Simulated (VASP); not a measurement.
# InRu2 (P-1) in VASP: single point with PBE

Aim: the single point of InRu2 with PBE.

Everything below comes from runs of VASP 6.6.1. Logs are shortened: lines on timing, memory, paths and dates and some standing lists are left out, and cuts for length are marked.

### Step 1. The cell of the first run

The typed cell holds 6 atoms: a = 2.804 Å, b = 6.371 Å, c = 5.764 Å, α = 76.99°, β = 89.95°, γ = 90.03°.

### Step 2. Single point, PBE

Contents of INCAR:

```
PREC = Accurate
ENCUT = 520
EDIFF = 1E-7
ISMEAR = 0
SIGMA = 0.1
LREAL = F
LASPH = T
NELM = 80
ALGO = Fast
ISIF = 2
LWAVE = F
LCHARG = F
GGA = PE
NBANDS = 50
```

Contents of KPOINTS:

```
Automatic mesh
0
Gamma
  6 4 4
```

Contents of POSCAR:

```
InRu2
1.0
    2.8035464154     -0.0356785352     -0.0031811474
    0.0779079146      6.3682294464     -0.1541528945
    0.0292546075      1.4326013653      5.5832917637
In Ru
2 4
Direct
    0.4998875487      0.5000013639      0.2500264448
    0.5001124513      0.4999986361      0.7499735552
   -0.0003097228      0.1619176943      0.5849684515
   -0.0000591466      0.1619441653      0.0849657161
    1.0003097228      0.8380823057      0.4150315485
    1.0000591466      0.8380558347      0.9150342839
```

Potentials or basis: VASP PAW PBE potentials, release 64 (In_d, Ru_pv).

Run with:

```console
> cat potpaw_PBE.64/In_d/POTCAR potpaw_PBE.64/Ru_pv/POTCAR > POTCAR
> mpirun -np 1 vasp_std > vasp.out
```

OUTCAR:

```text
PREC = Accurate
   ENCUT = 520
   EDIFF = 1E-7
   ISMEAR = 0
   LREAL = F
   LASPH = T
   NELM = 80
   ISIF = 2
   GGA = PE

 ion  position               nearest neighbor table
   1  0.500  0.500  0.250-   2 2.88   2 2.88   5 2.90   4 2.90   4 2.90   5 2.90   6 2.91   3 2.91
                             3 2.91   6 2.91   2 4.02   2 4.02   2 4.02   2 4.02
   2  0.500  0.500  0.750-   1 2.88   1 2.88   3 2.90   6 2.90   6 2.90   3 2.90   4 2.91   5 2.91
                             5 2.91   4 2.91   1 4.02   1 4.02   1 4.02   1 4.02
   3  1.000  0.162  0.585-   6 2.47   5 2.47   4 2.88   4 2.88   2 2.90   2 2.90   1 2.91   1 2.91

   4  1.000  0.162  0.085-   5 2.47   6 2.48   3 2.88   3 2.88   1 2.90   1 2.90   2 2.91   2 2.91

   5  0.000  0.838  0.415-   4 2.47   3 2.47   6 2.88   6 2.88   1 2.90   1 2.90   2 2.91   2 2.91

   6  0.000  0.838  0.915-   3 2.47   4 2.48   5 2.88   5 2.88   2 2.90   2 2.90   1 2.91   1 2.91

  LATTYP: Found a triclinic cell.
 ALAT       =     7.5684253914
 B/A-ratio  =     0.7616155104
 C/A-ratio  =     0.3704568774
 COS(alpha) =     0.0008131777
 COS(beta)  =     0.0010104785
 COS(gamma) =     0.5721710248

  Lattice vectors:

 A1 = (   0.0486533071,   4.9356280811,  -5.7374446582)
 A2 = (  -0.0292546075,  -1.4326013653,  -5.5832917637)
 A3 = (  -2.8035464154,   0.0356785352,   0.0031811474)

Analysis of symmetry for initial positions (statically):
=====================================================================
 Subroutine PRICEL returns:
 Original cell was already a primitive cell.

 Routine SETGRP: Setting up the symmetry group for a
 triclinic supercell.

 Subroutine GETGRP returns: Found  2 space group operations
 (whereof  2 operations were pure point group operations)
 out of a pool of  2 trial point group operations.

The static configuration has the point symmetry S_2 .

Analysis of symmetry for dynamics (positions and initial velocities):
=====================================================================
 Subroutine PRICEL returns:
 Original cell was already a primitive cell.

 Routine SETGRP: Setting up the symmetry group for a
 triclinic supercell.

 Subroutine GETGRP returns: Found  2 space group operations
 (whereof  2 operations were pure point group operations)
 out of a pool of  2 trial point group operations.

The dynamic configuration has the point symmetry S_2 .

 Subroutine INISYM returns: Found  2 space group operations
 (whereof  2 operations are pure point group operations),
 and found     1 'primitive' translations

----------------------------------------------------------------------------------------

                                     Primitive cell

  volume of cell :     100.3171

  direct lattice vectors                    reciprocal lattice vectors
     2.803546415 -0.035678535 -0.003181147     0.356634482 -0.004381033 -0.000744530
     0.077907915  6.368229446 -0.154152894     0.001940312  0.156036378 -0.040047109
     0.029254608  1.432601365  5.583291764     0.000256768  0.004305618  0.177999699

  length of vectors
     2.803775237  6.370571328  5.764230167     0.356662167  0.161105205  0.178051951

  position of ions in fractional coordinates (direct lattice)
     0.499887549  0.500001364  0.250026445
     0.500112451  0.499998636  0.749973555
     0.999690277  0.161917694  0.584968452
     0.999940853  0.161944165  0.084965716
     0.000309723  0.838082306  0.415031548
     0.000059147  0.838055835  0.915034284

  ion indices of the primitive-cell ions
   primitive index   ion index
                 1           1
                 2           2
                 3           3
                 4           4
                 5           5
                 6           6

----------------------------------------------------------------------------------------

 KPOINTS: Automatic mesh

Automatic generation of k-mesh.
 Grid dimensions read from file:
 generate k-points for:    6    4    4

 Generating k-lattice:

  Cartesian coordinates                     Fractional coordinates (reciprocal lattice)
     0.059439080 -0.000730172 -0.000124088     0.166666667  0.000000000  0.000000000
     0.000485078  0.039009094 -0.010011777     0.000000000  0.250000000  0.000000000
     0.000064192  0.001076405  0.044499925     0.000000000  0.000000000  0.250000000

  Length of vectors
     0.059443694  0.040276301  0.044512988

  Shift w.r.t. Gamma in fractional coordinates (k-lattice)
     0.000000000  0.000000000  0.000000000

 Subroutine IBZKPT returns following result:
 ===========================================

 Found     52 irreducible k-points:

 Following reciprocal coordinates:
            Coordinates               Weight
  0.000000  0.000000  0.000000      1.000000
  0.166667 -0.000000  0.000000      2.000000
  0.333333 -0.000000  0.000000      2.000000
  0.500000 -0.000000  0.000000      1.000000
  0.000000  0.250000 -0.000000      2.000000
  0.166667  0.250000  0.000000      2.000000
[... 16 lines left out ...]
  0.333333  0.250000  0.250000      2.000000
  0.500000  0.250000  0.250000      2.000000
 [... further k-points ...]
   k-points           NKPTS =     52   k-points in BZ     NKDIM =     52   number of bands    NBANDS=     50
   number of dos      NEDOS =    301   number of ions     NIONS =      6
   total plane-waves  NPLWV =  55296
   dimension x,y,z NGX =    24 NGY =   48 NGZ =   48
   dimension x,y,z NGXF=    48 NGYF=   96 NGZF=   96
   ions per type =               2   4
   NGX,Y,Z   is equivalent  to a cutoff of  14.23, 12.53, 13.84 a.u.
   NGXF,Y,Z  is equivalent  to a cutoff of  28.46, 25.05, 27.69 a.u.
 SYSTEM =  unknown system
   PREC   = accura    normal or accurate (medium, high low for compatibility)
   ISTART =      0    job   : 0-new  1-cont  2-samecut
   ICHARG =      2    charge: 1-file 2-atom 10-const
   ISPIN  =      1    spin polarized calculation?
   LNONCOLLINEAR =      F non collinear calculations
   LSORBIT =      F    spin-orbit coupling
   LASPH  =      T    aspherical Exc in radial PAW
   ENCUT  =  520.0 eV  38.22 Ry    6.18 a.u.   5.21 11.85 10.72*2*pi/ulx,y,z
   NELM   =     80;   NELMIN=  2; NELMDL= -5     # of ELM steps
   EDIFF  = 0.1E-06   stopping-criterion for ELM
   LREAL  =      F    real-space projection
   EDIFFG = 0.1E-05   stopping-criterion for IOM
   NSW    =      0    number of steps for IOM
   IBRION =     -1    ionic relax: 0-MD 1-quasi-New 2-CG
   NFREE  =      0    steps in history (QN), initial steepest desc. (CG)
   ISIF   =      2    stress and relaxation
   ISYM   =      2    0-nonsym 1-usesym 2-fastsym
   POTIM  = 0.5000    time-step for ionic-motion
   TEBEG  =    0.0;   TEEND  =   0.0 temperature during run
   PSTRESS=    0.0 pullay stress
   NELECT =      82.0000    total number of electrons
   NUPDOWN=      -1.0000    fix difference up-down
   EMIN   =  10.00;   EMAX   =-10.00  energy-range for DOS
   EFERMI =   0.00;   METHOD = LEGACY
   ISMEAR =     0;   SIGMA  =   0.10  broadening in eV -4-tet -1-fermi 0-gaus
   EFERMI_NEDOS =   21; number of points for ismear=-14 and -15
   IALGO  =     68    algorithm
   IMIX   =      4    mixing-type and parameters
     AMIX     =   0.40;   BMIX     =  1.00
     AMIX_MAG =   1.60;   BMIX_MAG =  1.00
  volume/ion in A,a.u.               =      16.72       112.83
  Fermi-wavevector in a.u.,A,eV,Ry     =   1.530692  2.892589 31.878701  2.343018
  Thomas-Fermi vector in A             =   2.638140
   LORBIT       =      0    0 simple, 1 ext, 2 COOP (PROOUT), +10 PAW based schemes
   GGA     = PE    functional components
   LHFCALC =     F    Hartree Fock is set to
   AEXX    =    0.0000 exact exchange contribution
   IVDW    =     0    specifies the selected vdW correction
   LEPSILON=     F    determine dielectric tensor
   LRPA    =     F    only Hartree local field effects (RPA)
 non-spin polarized calculation
 RMM-DIIS sequential band-by-band and
 Gauss-broadening in eV      SIGMA  =   0.10
  energy-cutoff  :      520.00
  volume of cell :      100.32
 maximum number of plane-waves:      2722
 NGX is ok and might be reduce to    24
   NGX = 11   NGY = 23   NGZ = 21

 number of electron      81.9999982 magnetization

 Free energy of the ion-electron system (eV)
  ---------------------------------------------------
  ext. energy  EPLUGINS =         0.00000000
  ---------------------------------------------------
  free energy    TOTEN  =       -38.88541738 eV

  energy without entropy =      -38.84375963  energy(sigma->0) =      -38.86458851

 E-fermi :  10.9068     XC(G=0): -12.6954

 val. band max:       10.9051057010   @ k =   0.1667   0.2500   0.5000
 cond. band min:      10.9261173750   @ k =  -0.1667   0.2500   0.2500
 fundamental gap:      0.0210116740
 Fermi energy:        10.9068236343

 k-point     1 :       0.0000    0.0000    0.0000
  band No.  band energies     occupation
      1     -32.2064      2.00000
      2     -32.1361      2.00000
      3     -32.1326      2.00000
      4     -31.7142      2.00000
      5     -31.5734      2.00000
      6     -31.5268      2.00000
[... 42 lines left out ...]
     49      15.2263      0.00000
     50      15.7800      0.00000

 k-point     2 :       0.1667   -0.0000    0.0000
  band No.  band energies     occupation
      1     -32.1955      2.00000
      2     -32.1252      2.00000
      3     -32.1219      2.00000
      4     -31.7059      2.00000
      5     -31.6680      2.00000
      6     -31.5824      2.00000
[... 42 lines left out ...]
     49      15.5501      0.00000
     50      16.4573      0.00000

 k-point     3 :       0.3333   -0.0000    0.0000
  band No.  band energies     occupation
      1     -32.1737      2.00000
      2     -32.1032      2.00000
      3     -32.1002      2.00000
      4     -31.8539      2.00000
      5     -31.7574      2.00000
      6     -31.7564      2.00000
[... 42 lines left out ...]
     49      14.8025      0.00000
     50      15.4085      0.00000

 k-point     4 :       0.5000   -0.0000    0.0000
  band No.  band energies     occupation
      1     -32.1627      2.00000
      2     -32.0921      2.00000
      3     -32.0893      2.00000
      4     -31.9453      2.00000
      5     -31.8436      2.00000
      6     -31.8425      2.00000
[... 999 lines left out ...]
 k-point    23 :       0.3333    0.2500    0.2500
  band No.  band energies     occupation
      1     -32.1612      2.00000
      2     -32.1208      2.00000
      3     -32.0351      2.00000
      4     -31.8444      2.00000
      5     -31.7872      2.00000
      6     -31.7667      2.00000
[... 42 lines left out ...]
     49      14.1728      0.00000
     50      15.2627      0.00000

 k-point    24 :       0.5000    0.2500    0.2500
  band No.  band energies     occupation
      1     -32.1504      2.00000
      2     -32.1100      2.00000
      3     -32.0243      2.00000
      4     -31.9352      2.00000
      5     -31.8748      2.00000
      6     -31.8205      2.00000
[... 42 lines left out ...]
     49      15.8379      0.00000
     50      15.9038      0.00000

 [... further k-points ...]
[... 5 lines left out ...]
  --------------------------------------------------------------------------------------
  -------------------------------------------------------------------------------------
  Total        0.0213583      0.1016691      0.0510687      0.0044895     -0.0107140     -0.0155732
  in kB        0.3411168      1.6237702      0.8156259      0.0717020     -0.1711146     -0.2487222
  external PRESSURE =       0.9268376 kB  Pullay stress =       0.0000000 kB

 VOLUME and BASIS-vectors are now :
 -----------------------------------------------------------------------------
  energy-cutoff  :      520.00
  volume of cell :      100.32
      direct lattice vectors                 reciprocal lattice vectors
     2.803546415 -0.035678535 -0.003181147     0.356634482 -0.004381033 -0.000744530
     0.077907915  6.368229446 -0.154152894     0.001940312  0.156036378 -0.040047109
     0.029254608  1.432601365  5.583291764     0.000256768  0.004305618  0.177999699

 POSITION                                       TOTAL-FORCE (eV/Angst)
 -----------------------------------------------------------------------------------
      1.44773      3.52448      1.31730         0.001127     -0.000685     -0.002339
      1.46298      4.24068      4.10865        -0.001127      0.000685      0.002339
      2.83241      1.83349      3.23791         0.001818      0.000388     -0.000594
      2.81848      1.11734      0.44624        -0.002168     -0.000790     -0.001218
      0.07830      5.93166      2.18805        -0.001818     -0.000388      0.000594
      0.09223      6.64781      4.97971         0.002168      0.000790      0.001218
 -----------------------------------------------------------------------------------
    total drift:                                0.000000      0.000000      0.000000

  FREE ENERGIE OF THE ION-ELECTRON SYSTEM (eV)
  ---------------------------------------------------
  free  energy   TOTEN  =       -38.8854173840 eV

  energy  without entropy=      -38.8437596326  energy(sigma->0) =      -38.86458851
```

It took 7.2 min on 1 thread of Intel Xeon Platinum 8488C (Sapphire Rapids), shared host; peak memory 0.35 GiB.

What came out:

```yaml
Free_energy: -38.8854 eV
Pressure: 0.1 GPa
Band_gap_on_the_k_mesh: zero (band 41 reaches 12.18 eV, above the bottom of band 42 at 10.57 eV)
```

Forces in eV/Å, atoms in the order of the input:
```
In   0.001 -0.001 -0.002
In  -0.001  0.001  0.002
Ru   0.002  0.000 -0.001
Ru  -0.002 -0.001 -0.001
Ru  -0.002  0.000  0.001
Ru   0.002  0.001  0.001
```

Caveat: the k points lie up to 0.37 Å⁻¹ apart; spin-orbit coupling is left out, which moves the levels of the heavy elements.
